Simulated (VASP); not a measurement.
# NaCe2ZnF11 (C2/m) in VASP: single point with PBE

Aim: the single point of NaCe2ZnF11 with PBE.

Program: VASP 6.6.1. These are calculated values, not measurements. Logs are shortened: lines on timing, memory, paths and dates and some standing lists are left out, and cuts for length are marked.

## Step 1: The cell of the first run

Symmetry: C2/m, No. 12, monoclinic system. The conventional cell has a = 9.395 Å, b = 6.970 Å, c = 8.038 Å, α = 90.00°, β = 116.18°, γ = 90.00°. Na (site symmetry 2/m) has 8 F at 2.26 to 2.85 Å within 3.0 Å. Within 2.8 Å of Zn (site symmetry 2/m) lie 6 F at 2.09 to 2.13 Å. Within 2.7 Å of Ce (site symmetry m) lie 7 F at 2.01 to 2.22 Å. F (site symmetry 2/m) has 2 Ce at 2.14 Å and 4 F at 2.58 Å within 2.8 Å. Within 3.3 Å of F (site symmetry 2) lie 2 Ce at 2.22 Å and 1 Na at 2.30 Å and 9 F at 2.38 to 3.22 Å. F (site symmetry m) has 1 Ce at 2.09 Å and 1 Zn at 2.09 Å within 2.8 Å. F (site symmetry m) has 1 Ce at 2.01 Å and 1 Na at 2.26 Å within 2.7 Å. Within 3.0 Å of F (site symmetry 1) lie 1 Zn at 2.13 Å and 1 Ce at 2.13 Å and 7 F at 2.58 to 3.00 Å and 1 Na at 2.85 Å.

## Step 2: Single point, PBE

Input file INCAR:

```
PREC = Accurate
ENCUT = 600
EDIFF = 1E-6
ISMEAR = -1
SIGMA = 0.1
LREAL = False
LASPH = True
NELM = 200
ALGO = Normal
ISIF = 2
LWAVE = False
LCHARG = True
GGA = PE
LELF = True
LVHAR = True
NBANDS = 73
GGA_COMPAT = False
LMAXMIX = 6
```

Input file KPOINTS:

```
regular mesh
0
Gamma
  4 4 3
```

Input file POSCAR:

```
NaCe2ZnF11
1.0
    4.6977340000      3.4849120000      0.0000000000
    4.6977340000     -3.4849120000      0.0000000000
    3.5462820000      0.0000000000     -7.2133460000
Na Zn Ce F
1 1 2 11
Direct
    0.0000000000      0.0000000000      0.0000000000
    0.0000000000      0.0000000000      0.5000000000
    0.5053400000      0.5053400000      0.7638500000
    0.4946600000      0.4946600000      0.2361500000
    0.5000000000      0.5000000000      0.5000000000
    0.3293000000      0.6707000000      0.0000000000
    0.6707000000      0.3293000000      0.0000000000
    0.2472000000      0.2472000000      0.3502000000
    0.7528000000      0.7528000000      0.6498000000
    0.2670000000      0.2670000000      0.8911000000
    0.7330000000      0.7330000000      0.1089000000
    0.2220000000      0.8098000000      0.6862000000
    0.1902000000      0.7780000000      0.3138000000
    0.7780000000      0.1902000000      0.3138000000
    0.8098000000      0.2220000000      0.6862000000
```

Potentials or basis: VASP PAW PBE potentials, release 64 (Na_pv, Zn, Ce, F).

On the command line:

```bash
cat potpaw_PBE.64/Na_pv/POTCAR potpaw_PBE.64/Zn/POTCAR potpaw_PBE.64/Ce/POTCAR potpaw_PBE.64/F/POTCAR > POTCAR
mpirun -np 1 vasp_std > vasp.out
```

OUTCAR:

```text
PREC = Accurate
   ENCUT = 600
   EDIFF = 1E-6
   ISMEAR = -1
   LREAL = False
   LASPH = True
   NELM = 200
   ISIF = 2
   GGA = PE

 ion  position               nearest neighbor table
   1  0.000  0.000  0.000-  10 2.26  11 2.26   6 2.30   7 2.30
   2  0.000  0.000  0.500-   8 2.09   9 2.09  12 2.13  13 2.13  14 2.13  15 2.13
   3  0.505  0.505  0.764-  10 2.01   9 2.09  12 2.13  15 2.13   5 2.14   6 2.22   7 2.22
   4  0.495  0.495  0.236-  11 2.01   8 2.09  13 2.13  14 2.13   5 2.14   6 2.22   7 2.22
   5  0.500  0.500  0.500-   3 2.14   4 2.14
   6  0.329  0.671  0.000-   3 2.22   4 2.22   1 2.30
   7  0.671  0.329  0.000-   3 2.22   4 2.22   1 2.30
   8  0.247  0.247  0.350-   4 2.09   2 2.09
   9  0.753  0.753  0.650-   3 2.09   2 2.09
  10  0.267  0.267  0.891-   3 2.01   1 2.26
  11  0.733  0.733  0.109-   4 2.01   1 2.26
  12  0.222  0.810  0.686-   2 2.13   3 2.13
  13  0.190  0.778  0.314-   2 2.13   4 2.13
  14  0.778  0.190  0.314-   2 2.13   4 2.13
  15  0.810  0.222  0.686-   2 2.13   3 2.13

  LATTYP: Found a base centered monoclinic cell.
 ALAT       =     9.3954680000
 B/A-ratio  =     0.7418282942
 C/A-ratio  =     0.8555124470
 COS(beta)  =    -0.4411929026

  Lattice vectors:

 A1 = (  -4.6977340000,  -3.4849120000,   0.0000000000)
 A2 = (  -4.6977340000,   3.4849120000,   0.0000000000)
 A3 = (   3.5462820000,   0.0000000000,  -7.2133460000)

Analysis of symmetry for initial positions (statically):
=====================================================================
 Subroutine PRICEL returns:
 Original cell was already a primitive cell.

 Routine SETGRP: Setting up the symmetry group for a
 base centered monoclinic supercell.

 Subroutine GETGRP returns: Found  4 space group operations
 (whereof  4 operations were pure point group operations)
 out of a pool of  4 trial point group operations.

The static configuration has the point symmetry C_2h.

Analysis of symmetry for dynamics (positions and initial velocities):
=====================================================================
 Subroutine PRICEL returns:
 Original cell was already a primitive cell.

 Routine SETGRP: Setting up the symmetry group for a
 base centered monoclinic supercell.

 Subroutine GETGRP returns: Found  4 space group operations
 (whereof  4 operations were pure point group operations)
 out of a pool of  4 trial point group operations.
[... 133 lines left out ...]
   EFERMI =   0.00;   METHOD = LEGACY
   ISMEAR =    -1;   SIGMA  =   0.10  broadening in eV -4-tet -1-fermi 0-gaus
   EFERMI_NEDOS =   21; number of points for ismear=-14 and -15
   IALGO  =     38    algorithm
   IMIX   =      4    mixing-type and parameters
     AMIX     =   0.40;   BMIX     =  1.00
     AMIX_MAG =   1.60;   BMIX_MAG =  1.00
  volume/ion in A,a.u.               =      15.75       106.26
  Fermi-wavevector in a.u.,A,eV,Ry     =   1.306330  2.468606 23.218317  1.706498
  Thomas-Fermi vector in A             =   2.437139
   LORBIT       =      0    0 simple, 1 ext, 2 COOP (PROOUT), +10 PAW based schemes
   GGA     = PE    functional components
   LHFCALC =     F    Hartree Fock is set to
   AEXX    =    0.0000 exact exchange contribution
   IVDW    =     0    specifies the selected vdW correction
   LEPSILON=     F    determine dielectric tensor
   LRPA    =     F    only Hartree local field effects (RPA)
 non-spin polarized calculation
  energy-cutoff  :      600.00
  volume of cell :      236.18
 maximum number of plane-waves:      7904
 NGX is ok and might be reduce to    48

 number of electron     119.9999984 magnetization

 Free energy of the ion-electron system (eV)
  ---------------------------------------------------
  ext. energy  EPLUGINS =         0.00000000
  ---------------------------------------------------
  free energy    TOTEN  =       -82.89731840 eV

  energy without entropy =      -82.89731546  energy(sigma->0) =      -82.89731693

 E-fermi :  -0.4141     XC(G=0):  -8.6787

 val. band max:       -1.7799850162   @ k =   0.5000   0.5000   0.3333
 cond. band min:       1.1407640526   @ k =   0.5000   0.2500   0.3333
 fundamental gap:      2.9207490687
 Fermi energy:        -0.4140820657

 k-point     1 :       0.0000    0.0000    0.0000
  band No.  band energies     occupation
      1     -33.2931      2.00000
      2     -33.1784      2.00000
      3     -23.5361      2.00000
      4     -23.0372      2.00000
      5     -23.0253      2.00000
      6     -22.8860      2.00000
[... 1264 lines left out ...]
     71       1.6589      0.00000
     72       1.6714      0.00000
 [bands above 72 left out]

------------------------ aborting loop because EDIFF is reached ----------------------------------------

  FORCE on cell =-STRESS in cart. coord.  units (eV):
  Direction    XX          YY          ZZ          XY          YZ          ZX
  --------------------------------------------------------------------------------------
  -------------------------------------------------------------------------------------
  Total       14.7692827     15.5625288     16.1249814      0.0000000      0.0000000     -0.8210084
  in kB      100.1896798    105.5707851    109.3862685      0.0000000      0.0000000     -5.5694357
  external PRESSURE =     105.0489111 kB  Pullay stress =       0.0000000 kB

 VOLUME and BASIS-vectors are now :
 -----------------------------------------------------------------------------
  energy-cutoff  :      600.00
  volume of cell :      236.18
      direct lattice vectors                 reciprocal lattice vectors
     4.697734000  3.484912000  0.000000000     0.106434294  0.143475646  0.052326066
     4.697734000 -3.484912000  0.000000000     0.106434294 -0.143475646  0.052326066
     3.546282000  0.000000000 -7.213346000     0.000000000  0.000000000 -0.138631919

 POSITION                                       TOTAL-FORCE (eV/Angst)
 -----------------------------------------------------------------------------------
      0.00000      0.00000      0.00000         0.000000      0.000000     -0.000000
      1.77314      0.00000     -3.60667         0.000000      0.000000     -0.000000
      7.45673      0.00000     -5.50991         0.558979      0.000000      0.018622
      5.48502      0.00000     -1.70343        -0.558979      0.000000     -0.018622
      6.47087      0.00000     -3.60667         0.000000      0.000000     -0.000000
      4.69773     -1.18975      0.00000         0.000000     -1.523326     -0.000000
      4.69773      1.18975      0.00000         0.000000      1.523326     -0.000000
      3.56447      0.00000     -2.52611        -1.735475      0.000000     -0.815377
      9.37728      0.00000     -4.68723         1.735475      0.000000      0.815377
      5.66868      0.00000     -6.42781        -1.903314      0.000000     -0.937351
      7.27307      0.00000     -0.78553         1.903314      0.000000      0.937351
      7.28058     -2.04843     -4.94980        -0.274110     -1.858599      0.622197
      5.66117     -2.04843     -2.26355         0.274110     -1.858599     -0.622197
      5.66117      2.04843     -2.26355         0.274110      1.858599     -0.622197
      7.28058      2.04843     -4.94980        -0.274110      1.858599      0.622197
 -----------------------------------------------------------------------------------
    total drift:                                0.000000     -0.000000      0.000000

  FREE ENERGIE OF THE ION-ELECTRON SYSTEM (eV)
  ---------------------------------------------------
  free  energy   TOTEN  =       -82.8973183971 eV

  energy  without entropy=      -82.8973154605  energy(sigma->0) =      -82.89731693
```

stdout:

```text
POSCAR found type information on POSCAR NaZnCeF
 POSCAR found :  4 types and      15 ions
 scaLAPACK will be used
 LDA part: xc-table for (Slater+PW92), standard interpolation
 POSCAR, INCAR and KPOINTS ok, starting setup
 FFT: planning ... GRIDC
 FFT: planning ... GRID_SOFT
 FFT: planning ... GRID
 WAVECAR not read
 entering main loop
```

Wall time 16 min (1 thread of Intel Xeon 8481C, shared host); peak memory 0.6 GiB.

Results:

```yaml
Free_energy: -82.8973 eV
Pressure: 10.5 GPa
Largest_force: 2.122 eV/Å
Band_gap_on_the_k_mesh: 2.92 eV
```

Forces on the atoms (eV/Å):
```
Na   0.000  0.000  0.000
Zn   0.000  0.000  0.000
Ce   0.559  0.000  0.019
Ce  -0.559  0.000 -0.019
F    0.000  0.000  0.000
F    0.000 -1.523  0.000
F    0.000  1.523  0.000
F   -1.735  0.000 -0.815
F    1.735  0.000  0.815
F   -1.903  0.000 -0.937
F    1.903  0.000  0.937
F   -0.274 -1.859  0.622
F    0.274 -1.859 -0.622
F    0.274  1.859 -0.622
F   -0.274  1.859  0.622
```

Caveat: the cell stands under pressure; spin-orbit coupling is left out, which moves the levels of the heavy elements; forces of over 1 eV/Å act on the atoms, so gaps and moduli don't describe the material at rest. Spin polarisation is off, so any magnetic state and its effect on volume and gap are missing.
